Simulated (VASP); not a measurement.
# GaN in VASP: single point with HSE06

Aim: the single point of GaN with HSE06.

Program: VASP 6.6.1. These are calculated values, not measurements. Logs are shortened: lines on timing, memory, paths and dates and some standing lists are left out, and cuts for length are marked.

**1. The cell of the first run**

The cell holds a slab with vacuum, 2 atoms: a = 3.215 Å, b = 3.215 Å, c = 22.780 Å, α = 90.00°, β = 90.00°, γ = 120.00°.

**2. Single point, HSE06**

POSCAR reads:

```
GaN
1.0
    3.2154448851      0.0000000000      0.0000000000
   -1.6077224425      2.7846569550      0.0000000000
    0.0000000000      0.0000000000     22.7800000000
Ga N
1 1
Direct
    0.3333333333      0.6666666667      0.3316305752
    0.6666666667      0.3333333333      0.3315914014
```

INCAR.step1 reads:

```
ALGO     = Normal         # electronic algorithm
DIPOL    = 0.5 0.5 0.332
EDIFF    = 1E-5           # SCF threshold, eV
ENCUT    = 520            # plane-wave cutoff, eV
GGA      = PE             # functional
GGA_COMPAT= False        
IDIPOL   = 3            
ISIF     = 2              # what is computed and relaxed
ISMEAR   = 0              # smearing method
LASPH    = True           # aspherical terms in the spheres
LCHARG   = False          # write CHGCAR
LDIPOL   = True         
LREAL    = False          # projectors in reciprocal space
LWAVE    = True           # write WAVECAR
NBANDS   = 16             # bands
NELM     = 120            # most SCF steps
NELMDL   = -8           
PREC     = Accurate       # precision mode
SIGMA    = 0.04           # smearing width, eV
```

INCAR.step2 reads:

```
ALGO     = Normal         # electronic algorithm
DIPOL    = 0.5 0.5 0.332
EDIFF    = 1E-6           # SCF threshold, eV
ENCUT    = 520            # plane-wave cutoff, eV
GGA      = PE             # functional
GGA_COMPAT= False        
HFSCREEN = 0.2079         # screening, 1/A
IDIPOL   = 3            
ISIF     = 2              # what is computed and relaxed
ISMEAR   = 0              # smearing method
ISTART   = 1            
LASPH    = True           # aspherical terms in the spheres
LCHARG   = False          # write CHGCAR
LDIPOL   = True         
LHFCALC  = True           # exact exchange
LREAL    = False          # projectors in reciprocal space
LWAVE    = False          # write WAVECAR
NBANDS   = 16             # bands
NELM     = 120            # most SCF steps
PREC     = Accurate       # precision mode
PRECFOCK = Normal       
SIGMA    = 0.04           # smearing width, eV
```

KPOINTS reads:

```
k-points
0
Gamma
  6 6 1
```

Potentials or basis: VASP PAW PBE potentials, release 64 (Ga_d, N).

The run is started by

```
> cat potpaw_PBE.64/Ga_d/POTCAR potpaw_PBE.64/N/POTCAR > POTCAR
> cp INCAR.step1 INCAR
> mpirun -np 1 vasp_std > vasp.out
> cp INCAR.step2 INCAR
> mpirun -np 1 vasp_std > vasp.out
```

OUTCAR:

```text
EDIFF = 1E-6
   ENCUT = 520
   GGA = PE
   HFSCREEN = 0.2079
   ISIF = 2
   ISMEAR = 0
   ISTART = 1
   LASPH = True
   LHFCALC = True
   LREAL = False
   NELM = 120
   PREC = Accurate
   PRECFOCK = Normal

 ion  position               nearest neighbor table
   1  0.333  0.667  0.332-   2 1.86   2 1.86   2 1.86
   2  0.667  0.333  0.332-   1 1.86   1 1.86   1 1.86

  LATTYP: Found a hexagonal cell.
 ALAT       =     3.2154448851
 C/A-ratio  =     7.0845562011

  Lattice vectors:

 A1 = (   3.2154448851,   0.0000000000,   0.0000000000)
 A2 = (  -1.6077224425,   2.7846569550,   0.0000000000)
 A3 = (   0.0000000000,   0.0000000000,  22.7800000000)

Analysis of symmetry for initial positions (statically):
=====================================================================
 Subroutine PRICEL returns:
 Original cell was already a primitive cell.

 Routine SETGRP: Setting up the symmetry group for a
 hexagonal supercell.

 Subroutine GETGRP returns: Found  6 space group operations
 (whereof  6 operations were pure point group operations)
 out of a pool of 24 trial point group operations.

The static configuration has the point symmetry C_3v.

Analysis of symmetry for dynamics (positions and initial velocities):
=====================================================================
 Subroutine PRICEL returns:
 Original cell was already a primitive cell.

 Routine SETGRP: Setting up the symmetry group for a
 hexagonal supercell.

 Subroutine GETGRP returns: Found  6 space group operations
 (whereof  6 operations were pure point group operations)
 out of a pool of 24 trial point group operations.

The dynamic configuration has the point symmetry C_3v.

 Subroutine INISYM returns: Found  6 space group operations
 (whereof  6 operations are pure point group operations),
 and found     1 'primitive' translations

----------------------------------------------------------------------------------------

                                     Primitive cell

  volume of cell :     203.9701

  direct lattice vectors                    reciprocal lattice vectors
     3.215444885  0.000000000  0.000000000     0.310998955  0.179555331  0.000000000
    -1.607722443  2.784656955  0.000000000     0.000000000  0.359110661  0.000000000
     0.000000000  0.000000000 22.780000000     0.000000000  0.000000000  0.043898156

  length of vectors
     3.215444885  3.215444885 22.780000000     0.359110661  0.359110661  0.043898156

  position of ions in fractional coordinates (direct lattice)
     0.333333333  0.666666667  0.331630575
     0.666666667  0.333333333  0.331591401

  ion indices of the primitive-cell ions
   primitive index   ion index
                 1           1
                 2           2

----------------------------------------------------------------------------------------

 KPOINTS: k-points

Automatic generation of k-mesh.
 Grid dimensions read from file:
 generate k-points for:    6    6    1

 Generating k-lattice:

  Cartesian coordinates                     Fractional coordinates (reciprocal lattice)
     0.051833159  0.029925888  0.000000000     0.166666667 -0.000000000  0.000000000
     0.000000000  0.059851777  0.000000000     0.000000000  0.166666667  0.000000000
     0.000000000  0.000000000  0.043898156     0.000000000  0.000000000  1.000000000

  Length of vectors
     0.059851777  0.059851777  0.043898156

  Shift w.r.t. Gamma in fractional coordinates (k-lattice)
     0.000000000  0.000000000  0.000000000

 Subroutine IBZKPT returns following result:
 ===========================================

 Found      7 irreducible k-points:

 Following reciprocal coordinates:
            Coordinates               Weight
  0.000000  0.000000  0.000000      1.000000
  0.166667  0.000000  0.000000      6.000000
  0.333333  0.000000  0.000000      6.000000
  0.500000  0.000000  0.000000      3.000000
  0.166667  0.166667  0.000000      6.000000
  0.333333  0.166667  0.000000     12.000000
  0.333333  0.333333  0.000000      2.000000
   k-points           NKPTS =      7   k-points in BZ     NKDIM =     36   number of bands    NBANDS=     16
   number of dos      NEDOS =    301   number of ions     NIONS =      2
   total plane-waves  NPLWV = 103680
   dimension x,y,z NGX =    24 NGY =   24 NGZ =  180
   dimension x,y,z NGXF=    48 NGYF=   48 NGZF=  360
   ions per type =               1   1
   NGX,Y,Z   is equivalent  to a cutoff of  12.41, 12.41, 13.14 a.u.
   NGXF,Y,Z  is equivalent  to a cutoff of  24.82, 24.82, 26.27 a.u.
 SYSTEM =  unknown system
   PREC   = accura    normal or accurate (medium, high low for compatibility)
   ISTART =      1    job   : 0-new  1-cont  2-samecut
   ICHARG =      0    charge: 1-file 2-atom 10-const
   ISPIN  =      1    spin polarized calculation?
   LNONCOLLINEAR =      F non collinear calculations
   LSORBIT =      F    spin-orbit coupling
   LASPH  =      T    aspherical Exc in radial PAW
   ENCUT  =  520.0 eV  38.22 Ry    6.18 a.u.   5.98  5.98 42.36*2*pi/ulx,y,z
   NELM   =    120;   NELMIN=  2; NELMDL=  0     # of ELM steps
   EDIFF  = 0.1E-05   stopping-criterion for ELM
   LREAL  =      F    real-space projection
   EDIFFG = 0.1E-04   stopping-criterion for IOM
   NSW    =      0    number of steps for IOM
   IBRION =     -1    ionic relax: 0-MD 1-quasi-New 2-CG
   NFREE  =      0    steps in history (QN), initial steepest desc. (CG)
   ISIF   =      2    stress and relaxation
   ISYM   =      3    0-nonsym 1-usesym 2-fastsym
   POTIM  = 0.5000    time-step for ionic-motion
   TEBEG  =    0.0;   TEEND  =   0.0 temperature during run
   PSTRESS=    0.0 pullay stress
   NELECT =      18.0000    total number of electrons
   NUPDOWN=      -1.0000    fix difference up-down
   EMIN   =  10.00;   EMAX   =-10.00  energy-range for DOS
   EFERMI =   0.00;   METHOD = LEGACY
   ISMEAR =     0;   SIGMA  =   0.04  broadening in eV -4-tet -1-fermi 0-gaus
   EFERMI_NEDOS =   21; number of points for ismear=-14 and -15
   IALGO  =     38    algorithm
   IMIX   =      1    mixing-type and parameters
     AMIX     =   0.40;   BMIX     =  1.00
     AMIX_MAG =   1.60;   BMIX_MAG =  1.00
  volume/ion in A,a.u.               =     101.99       688.23
  Fermi-wavevector in a.u.,A,eV,Ry     =   0.728859  1.377344  7.227896  0.531235
  Thomas-Fermi vector in A             =   1.820437
   LORBIT       =      0    0 simple, 1 ext, 2 COOP (PROOUT), +10 PAW based schemes
   GGA     = PE    functional components
   LHFCALC =     T    Hartree Fock is set to
   PRECFOCK=normal    Normal, Fast or Accurate (Low or Medium for compatibility)
   ENCUT4O =  -1.0   cutoff for four orbital integrals eV
   NKREDX  =     1    reduce k-point grid by
   NKREDY  =     1    reduce k-point grid by
   NKREDZ  =     1    reduce k-point grid by
   AEXX    =    0.2500 exact exchange contribution
   HFSCREEN=    0.2079 screening length (either q_TF or 0.3 A-1)
   HFSCREENC=   0.2079 screening length for correlation (either q_TF or 0.3 A-1)
   ENCUTFOCK=  -1.0 apply spherical cutoff to Coloumb kernel
   IVDW    =     0    specifies the selected vdW correction
   LEPSILON=     F    determine dielectric tensor
   LRPA    =     F    only Hartree local field effects (RPA)
 non-spin polarized calculation
 Gauss-broadening in eV      SIGMA  =   0.04
  energy-cutoff  :      520.00
  volume of cell :      203.97
 maximum number of plane-waves:      5562
 NGX is ok and might be reduce to    24
  NGX = 18; NGY = 18; NGZ =128

 number of electron      17.9999983 magnetization

 dipolmoment           0.000000      0.000000     -0.000314 electrons x Angstroem

 Free energy of the ion-electron system (eV)
  ---------------------------------------------------
  ext. energy  EPLUGINS =         0.00000000
  ---------------------------------------------------
  free energy    TOTEN  =       -13.94685545 eV

  energy without entropy =      -13.94685545  energy(sigma->0) =      -13.94685545

 E-fermi :  -4.6766     XC(G=0):  -1.7725

 val. band max:       -4.8868215596   @ k =   0.3333   0.3333   0.0000
 cond. band min:      -1.4910116117   @ k =   0.0000   0.0000   0.0000
 fundamental gap:      3.3958099479
 Fermi energy:        -4.6765714940

 k-point     1 :       0.0000    0.0000    0.0000
  band No.  band energies     occupation
      1     -21.7949      2.00000
      2     -20.3004      2.00000
      3     -20.3004      2.00000
      4     -20.1173      2.00000
      5     -20.1173      2.00000
      6     -19.0945      2.00000
[... 8 lines left out ...]
     15       2.5657      0.00000
     16       3.0644      0.00000

 k-point     2 :       0.1667    0.0000    0.0000
  band No.  band energies     occupation
      1     -21.6349      2.00000
      2     -20.3104      2.00000
      3     -20.2330      2.00000
      4     -20.1456      2.00000
      5     -20.1214      2.00000
      6     -18.8846      2.00000
[... 8 lines left out ...]
     15       3.1960      0.00000
     16       3.3843      0.00000

 k-point     3 :       0.3333    0.0000    0.0000
  band No.  band energies     occupation
      1     -21.3944      2.00000
      2     -20.2810      2.00000
      3     -20.2005      2.00000
      4     -20.1297      2.00000
      5     -20.0925      2.00000
      6     -18.2298      2.00000
[... 8 lines left out ...]
     15       4.2840      0.00000
     16       4.4356      0.00000

 k-point     4 :       0.5000    0.0000    0.0000
  band No.  band energies     occupation
      1     -21.3214      2.00000
      2     -20.2447      2.00000
      3     -20.2271      2.00000
      4     -20.1339      2.00000
      5     -20.0194      2.00000
      6     -17.6859      2.00000
[... 8 lines left out ...]
     15       5.7578      0.00000
     16       5.8730      0.00000

 k-point     5 :       0.1667    0.1667    0.0000
  band No.  band energies     occupation
      1     -21.4360      2.00000
      2     -20.3147      2.00000
      3     -20.1826      2.00000
      4     -20.1321      2.00000
      5     -20.1237      2.00000
      6     -18.4286      2.00000
[... 8 lines left out ...]
     15       3.9624      0.00000
     16       4.3563      0.00000

 k-point     6 :       0.3333    0.1667    0.0000
  band No.  band energies     occupation
      1     -21.2944      2.00000
      2     -20.2860      2.00000
      3     -20.2152      2.00000
      4     -20.1457      2.00000
      5     -20.0352      2.00000
      6     -17.6814      2.00000
[... 8 lines left out ...]
     15       5.4964      0.00000
     16       5.6457      0.00000

 k-point     7 :       0.3333    0.3333    0.0000
  band No.  band energies     occupation
      1     -21.2356      2.00000
      2     -20.3004      2.00000
      3     -20.2116      2.00000
      4     -20.1645      2.00000
      5     -20.0275      2.00000
      6     -17.3236      2.00000
[... 8 lines left out ...]
     15       7.1239      0.00000
     16       7.2953      0.00000

------------------------ aborting loop because EDIFF is reached ----------------------------------------

 vacuum level on the upper side and lower side of the slab       (xc-potential included)        -0.394        -0.387

  FORCE on cell =-STRESS in cart. coord.  units (eV):
  Direction    XX          YY          ZZ          XY          YZ          ZX
  --------------------------------------------------------------------------------------
  -------------------------------------------------------------------------------------
  Total       -1.3016046     -1.3016046     -0.0102412     -0.0000000      0.0000000      0.0000000
  in kB      -10.2240547    -10.2240547     -0.0804440     -0.0000000      0.0000000      0.0000000
  external PRESSURE =      -6.8428511 kB  Pullay stress =       0.0000000 kB

 VOLUME and BASIS-vectors are now :
 -----------------------------------------------------------------------------
  energy-cutoff  :      520.00
  volume of cell :      203.97
      direct lattice vectors                 reciprocal lattice vectors
     3.215444885  0.000000000  0.000000000     0.310998955  0.179555331  0.000000000
    -1.607722443  2.784656955  0.000000000     0.000000000  0.359110661  0.000000000
     0.000000000  0.000000000 22.780000000     0.000000000  0.000000000  0.043898156

 POSITION                                       TOTAL-FORCE (eV/Angst)
 -----------------------------------------------------------------------------------
     -0.00000      1.85644      7.55454        -0.000000      0.000000     -0.004778
      1.60772      0.92822      7.55365         0.000000     -0.000000      0.004778
 -----------------------------------------------------------------------------------
    total drift:                                0.000006     -0.000004     -0.000592

  FREE ENERGIE OF THE ION-ELECTRON SYSTEM (eV)
  ---------------------------------------------------
  free  energy   TOTEN  =       -13.9468554506 eV

  energy  without entropy=      -13.9468554506  energy(sigma->0) =      -13.94685545

 vacuum level on the upper side and lower side of the slab         0.747         0.754
```

Run time: 34 min. Hardware: 1 thread of Oxide Virtual Turin-like, shared host; peak memory 0.39 GiB.

Results:

| Item | Value |
| --- | --- |
| Free energy | -13.9469 eV |
| Largest force | 0.005 eV/Å |
| Band gap on the k mesh | 3.40 eV (least direct gap 3.66 eV) |

Forces on the atoms (eV/Å):
```
Ga   0.000  0.000 -0.005
N    0.000  0.000  0.005
```

Levels at points of the mesh, in eV from the valence-band top:
| k point | band 6 | band 7 | band 8 | band 9 | band 10 | band 11 | band 12 | band 13 |
| --- | --- | --- | --- | --- | --- | --- | --- | --- |
| (0.00, 0.00, 0.00) | -14.21 | -2.72 | -0.27 | -0.27 | 3.40 | 5.65 | 5.74 | 6.25 |
| (0.50, 0.00, 0.00) | -12.80 | -6.40 | -2.15 | -0.36 | 5.99 | 6.65 | 9.47 | 10.21 |

Caveat: the PAW data sets were made with another functional, which shifts forces and pressure a little.
